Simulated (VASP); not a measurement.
# Cu6Ru (P6/mmm) in VASP: single point with PBE

Aim: the single point of Cu6Ru with PBE.

Program: VASP 6.6.1. These are calculated values, not measurements. Logs are shortened: lines on timing, memory, paths and dates and some standing lists are left out, and cuts for length are marked.

## Step 1: The cell of the first run

Symmetry: P6/mmm, No. 191, hexagonal system. Conventional cell: a = 4.972 Å, b = 4.972 Å, c = 4.700 Å, α = 90.00°, β = 90.00°, γ = 120.00°. Cu (site symmetry mmm) has 6 Cu at 2.35 to 2.49 Å within 3.1 Å. Cu (site symmetry mmm) has 6 Cu at 2.35 to 2.49 Å and 2 Ru at 2.49 Å within 3.1 Å. Within 3.5 Å of Ru (site symmetry 6/mmm) lie 18 Cu at 2.49 to 3.42 Å.

The cell was generated, and may not be a known phase.

## Step 2: Single point, PBE

Contents of INCAR:

```
SYSTEM = Cu6Ru
ALGO     = Normal         ! electronic algorithm
EDIFF    = 1E-6           ! SCF threshold, eV
ENCUT    = 600            ! plane-wave cutoff, eV
GGA      = PE             ! functional
GGA_COMPAT= .False.      
ISIF     = 2              ! what is computed and relaxed
ISMEAR   = 0              ! smearing method
LASPH    = .True.         ! aspherical terms in the spheres
LCHARG   = .False.        ! write CHGCAR
LREAL    = .False.        ! projectors in reciprocal space
LWAVE    = .False.        ! write WAVECAR
NBANDS   = 49             ! bands
NELM     = 120            ! most SCF steps
PREC     = Accurate       ! precision mode
SIGMA    = 0.2            ! smearing width, eV
```

Contents of KPOINTS:

```
k-points
0
Gamma
  4 4 3
  0 0 0
```

Contents of POSCAR:

```
Cu6Ru
1.0
    4.9724596568      0.0000000033      0.0000000000
   -2.4862298312      4.3062763805      0.0000000000
    0.0000000000      0.0000000000      4.6997964504
Cu Ru
6 1
Direct
    0.5000000000      0.0000000000      0.0000000000
    0.0000000000      0.5000000000      0.0000000000
    0.5000000000      0.5000000000      0.0000000000
    0.5000000000      0.0000000000      0.5000000000
    0.0000000000      0.5000000000      0.5000000000
    0.5000000000      0.5000000000      0.5000000000
    0.0000000000      0.0000000000      0.5000000000
```

Potentials or basis: VASP PAW PBE potentials, release 64 (Cu, Ru_pv).

The run is started by

```sh
cat potpaw_PBE.64/Cu/POTCAR potpaw_PBE.64/Ru_pv/POTCAR > POTCAR
mpirun -np 1 vasp_std > vasp.out
```

OUTCAR:

```text
SYSTEM = Cu6Ru
   EDIFF = 1E-6
   ENCUT = 600
   GGA = PE
   ISIF = 2
   ISMEAR = 0
   LASPH = .True.
   LREAL = .False.
   NELM = 120
   PREC = Accurate

 ion  position               nearest neighbor table
   1  0.500  0.000  0.000-   4 2.35   4 2.35   3 2.49   3 2.49   2 2.49   2 2.49
   2  0.000  0.500  0.000-   5 2.35   5 2.35   3 2.49   3 2.49   1 2.49   1 2.49
   3  0.500  0.500  0.000-   6 2.35   6 2.35   2 2.49   2 2.49   1 2.49   1 2.49
   4  0.500  0.000  0.500-   1 2.35   1 2.35   7 2.49   7 2.49   6 2.49   6 2.49   5 2.49   5 2.49

   5  0.000  0.500  0.500-   2 2.35   2 2.35   6 2.49   6 2.49   7 2.49   7 2.49   4 2.49   4 2.49

   6  0.500  0.500  0.500-   3 2.35   3 2.35   5 2.49   5 2.49   4 2.49   4 2.49   7 2.49   7 2.49

   7  0.000  0.000  0.500-   4 2.49   4 2.49   5 2.49   5 2.49   6 2.49   6 2.49

  LATTYP: Found a hexagonal cell.
 ALAT       =     4.9724596568
 C/A-ratio  =     0.9451653256

  Lattice vectors:

 A1 = (   4.9724596568,   0.0000000033,   0.0000000000)
 A2 = (  -2.4862298312,   4.3062763805,   0.0000000000)
 A3 = (   0.0000000000,   0.0000000000,   4.6997964504)

Analysis of symmetry for initial positions (statically):
=====================================================================
 Subroutine PRICEL returns:
 Original cell was already a primitive cell.

 Routine SETGRP: Setting up the symmetry group for a
 hexagonal supercell.

 Subroutine GETGRP returns: Found 24 space group operations
 (whereof 24 operations were pure point group operations)
 out of a pool of 24 trial point group operations.

The static configuration has the point symmetry D_6h.

Analysis of symmetry for dynamics (positions and initial velocities):
=====================================================================
 Subroutine PRICEL returns:
 Original cell was already a primitive cell.

 Routine SETGRP: Setting up the symmetry group for a
 hexagonal supercell.

 Subroutine GETGRP returns: Found 24 space group operations
 (whereof 24 operations were pure point group operations)
 out of a pool of 24 trial point group operations.

The dynamic configuration has the point symmetry D_6h.

 Subroutine INISYM returns: Found 24 space group operations
 (whereof 24 operations are pure point group operations),
 and found     1 'primitive' translations

----------------------------------------------------------------------------------------

                                     Primitive cell

  volume of cell :     100.6357

  direct lattice vectors                    reciprocal lattice vectors
     4.972459657  0.000000003  0.000000000     0.201107715  0.116109594  0.000000000
    -2.486229831  4.306276380  0.000000000    -0.000000000  0.232219187  0.000000000
     0.000000000  0.000000000  4.699796450     0.000000000  0.000000000  0.212775172

  length of vectors
     4.972459657  4.972459657  4.699796450     0.232219187  0.232219187  0.212775172

  position of ions in fractional coordinates (direct lattice)
     0.500000000  0.000000000  0.000000000
     0.000000000  0.500000000  0.000000000
     0.500000000  0.500000000  0.000000000
     0.500000000  0.000000000  0.500000000
     0.000000000  0.500000000  0.500000000
     0.500000000  0.500000000  0.500000000
     0.000000000  0.000000000  0.500000000

  ion indices of the primitive-cell ions
   primitive index   ion index
                 1           1
                 2           2
                 3           3
                 4           4
                 5           5
                 6           6
                 7           7

----------------------------------------------------------------------------------------

 KPOINTS: k-points

Automatic generation of k-mesh.
 Grid dimensions read from file:
 generate k-points for:    4    4    3

 Generating k-lattice:

  Cartesian coordinates                     Fractional coordinates (reciprocal lattice)
     0.050276929  0.029027398  0.000000000     0.250000000  0.000000000  0.000000000
    -0.000000000  0.058054797  0.000000000     0.000000000  0.250000000  0.000000000
     0.000000000  0.000000000  0.070925057     0.000000000  0.000000000  0.333333333

  Length of vectors
     0.058054797  0.058054797  0.070925057

  Shift w.r.t. Gamma in fractional coordinates (k-lattice)
     0.000000000  0.000000000  0.000000000

 Subroutine IBZKPT returns following result:
 ===========================================

 Found      8 irreducible k-points:

 Following reciprocal coordinates:
            Coordinates               Weight
  0.000000  0.000000  0.000000      1.000000
  0.250000  0.000000  0.000000      6.000000
  0.500000  0.000000  0.000000      3.000000
  0.250000  0.250000  0.000000      6.000000
  0.000000  0.000000  0.333333      2.000000
  0.250000  0.000000  0.333333     12.000000
  0.500000  0.000000  0.333333      6.000000
  0.250000  0.250000  0.333333     12.000000
   k-points           NKPTS =      8   k-points in BZ     NKDIM =      8   number of bands    NBANDS=     49
   number of dos      NEDOS =    301   number of ions     NIONS =      7
   total plane-waves  NPLWV =  64000
   dimension x,y,z NGX =    40 NGY =   40 NGZ =   40
   dimension x,y,z NGXF=    80 NGYF=   80 NGZF=   80
   ions per type =               6   1
   NGX,Y,Z   is equivalent  to a cutoff of  13.37, 13.37, 14.15 a.u.
   NGXF,Y,Z  is equivalent  to a cutoff of  26.75, 26.75, 28.30 a.u.
 SYSTEM =  Cu6Ru
   PREC   = accura    normal or accurate (medium, high low for compatibility)
   ISTART =      0    job   : 0-new  1-cont  2-samecut
   ICHARG =      2    charge: 1-file 2-atom 10-const
   ISPIN  =      1    spin polarized calculation?
   LNONCOLLINEAR =      F non collinear calculations
   LSORBIT =      F    spin-orbit coupling
   LASPH  =      T    aspherical Exc in radial PAW
   ENCUT  =  600.0 eV  44.10 Ry    6.64 a.u.   9.93  9.93  9.39*2*pi/ulx,y,z
   NELM   =    120;   NELMIN=  2; NELMDL= -5     # of ELM steps
   EDIFF  = 0.1E-05   stopping-criterion for ELM
   LREAL  =      F    real-space projection
   EDIFFG = 0.1E-04   stopping-criterion for IOM
   NSW    =      0    number of steps for IOM
   IBRION =     -1    ionic relax: 0-MD 1-quasi-New 2-CG
   NFREE  =      0    steps in history (QN), initial steepest desc. (CG)
   ISIF   =      2    stress and relaxation
   ISYM   =      2    0-nonsym 1-usesym 2-fastsym
   POTIM  = 0.5000    time-step for ionic-motion
   TEBEG  =    0.0;   TEEND  =   0.0 temperature during run
   PSTRESS=    0.0 pullay stress
   NELECT =      80.0000    total number of electrons
   NUPDOWN=      -1.0000    fix difference up-down
   EMIN   =  10.00;   EMAX   =-10.00  energy-range for DOS
   EFERMI =   0.00;   METHOD = LEGACY
   ISMEAR =     0;   SIGMA  =   0.20  broadening in eV -4-tet -1-fermi 0-gaus
   EFERMI_NEDOS =   21; number of points for ismear=-14 and -15
   IALGO  =     38    algorithm
   IMIX   =      4    mixing-type and parameters
     AMIX     =   0.40;   BMIX     =  1.00
     AMIX_MAG =   1.60;   BMIX_MAG =  1.00
  volume/ion in A,a.u.               =      14.38        97.02
  Fermi-wavevector in a.u.,A,eV,Ry     =   1.516541  2.865846 31.291983  2.299896
  Thomas-Fermi vector in A             =   2.625917
   LORBIT       =      0    0 simple, 1 ext, 2 COOP (PROOUT), +10 PAW based schemes
   GGA     = PE    functional components
   LHFCALC =     F    Hartree Fock is set to
   AEXX    =    0.0000 exact exchange contribution
   IVDW    =     0    specifies the selected vdW correction
   LEPSILON=     F    determine dielectric tensor
   LRPA    =     F    only Hartree local field effects (RPA)
 non-spin polarized calculation
 Gauss-broadening in eV      SIGMA  =   0.20
  energy-cutoff  :      600.00
  volume of cell :      100.64
 maximum number of plane-waves:      3368
 NGX is ok and might be reduce to    40

 number of electron      79.9999984 magnetization

 Free energy of the ion-electron system (eV)
  ---------------------------------------------------
  ext. energy  EPLUGINS =         0.00000000
  ---------------------------------------------------
  free energy    TOTEN  =       -26.98178413 eV

  energy without entropy =      -26.87347802  energy(sigma->0) =      -26.92763108

 E-fermi :   6.1339     XC(G=0): -11.8168

 val. band max:        6.1054668879   @ k =   0.0000   0.0000   0.0000
 cond. band min:       6.2379529510   @ k =   0.2500   0.2500   0.3333
 fundamental gap:      0.1324860631
 Fermi energy:         6.1338530063

 k-point     1 :       0.0000    0.0000    0.0000
  band No.  band energies     occupation
      1     -35.8024      2.00000
      2     -35.8024      2.00000
      3     -35.7310      2.00000
      4      -1.8766      2.00000
      5       1.3400      2.00000
      6       1.3400      2.00000
[... 41 lines left out ...]
     48      11.9590      0.00000
     49      11.9590      0.00000

 k-point     2 :       0.2500    0.0000    0.0000
  band No.  band energies     occupation
      1     -35.8047      2.00000
      2     -35.8032      2.00000
      3     -35.7310      2.00000
      4      -1.3504      2.00000
      5       1.2887      2.00000
      6       1.7004      2.00000
[... 41 lines left out ...]
     48      12.2405      0.00000
     49      12.3342      0.00000

 k-point     3 :       0.5000    0.0000    0.0000
  band No.  band energies     occupation
      1     -35.8070      2.00000
      2     -35.8040      2.00000
      3     -35.7311      2.00000
      4      -0.2321      2.00000
      5       0.4120      2.00000
      6       2.0932      2.00000
[... 249 lines left out ...]
     48      14.5952      0.00000
     49      15.2518      0.00000

 k-point     8 :       0.2500    0.2500    0.3333
  band No.  band energies     occupation
      1     -35.8063      2.00000
      2     -35.8048      2.00000
      3     -35.7314      2.00000
      4       0.2709      2.00000
      5       1.4421      2.00000
      6       1.7024      2.00000
[... 41 lines left out ...]
     48      13.2599      0.00000
     49      13.9935      0.00000

------------------------ aborting loop because EDIFF is reached ----------------------------------------

  FORCE on cell =-STRESS in cart. coord.  units (eV):
  Direction    XX          YY          ZZ          XY          YZ          ZX
  --------------------------------------------------------------------------------------
  -------------------------------------------------------------------------------------
  Total        0.4747960      0.4747960      0.2351752      0.0000000     -0.0000000      0.0000000
  in kB        7.5590191      7.5590191      3.7441219      0.0000000     -0.0000000      0.0000000
  external PRESSURE =       6.2873867 kB  Pullay stress =       0.0000000 kB

 VOLUME and BASIS-vectors are now :
 -----------------------------------------------------------------------------
  energy-cutoff  :      600.00
  volume of cell :      100.64
      direct lattice vectors                 reciprocal lattice vectors
     4.972459657  0.000000003  0.000000000     0.201107715  0.116109594  0.000000000
    -2.486229831  4.306276380  0.000000000    -0.000000000  0.232219187  0.000000000
     0.000000000  0.000000000  4.699796450     0.000000000  0.000000000  0.212775172

 POSITION                                       TOTAL-FORCE (eV/Angst)
 -----------------------------------------------------------------------------------
      2.48623      0.00000      0.00000         0.000000      0.000000      0.000000
     -1.24311      2.15314      0.00000        -0.000000      0.000000      0.000000
      1.24311      2.15314      0.00000         0.000000      0.000000      0.000000
      2.48623      0.00000      2.34990         0.000000      0.000000      0.000000
     -1.24311      2.15314      2.34990         0.000000      0.000000      0.000000
      1.24311      2.15314      2.34990         0.000000      0.000000      0.000000
      0.00000      0.00000      2.34990         0.000000      0.000000      0.000000
 -----------------------------------------------------------------------------------
    total drift:                               -0.000000      0.000000     -0.000000

  FREE ENERGIE OF THE ION-ELECTRON SYSTEM (eV)
  ---------------------------------------------------
  free  energy   TOTEN  =       -26.9817841321 eV

  energy  without entropy=      -26.8734780196  energy(sigma->0) =      -26.92763108
```

Run time: 89 s. Hardware: 1 thread of Intel Xeon 8481C, shared host; peak memory 0.25 GiB.

What came out:

- Free energy: -26.9818 eV
- Pressure: 0.6 GPa
- Band gap on the k mesh: zero (bands 40 and 41 overlap by 0.43 eV)

Caveat: the k points lie up to 0.45 Å⁻¹ apart.

The gap in the log of VASP goes by the Fermi energy; the results here count the filled bands.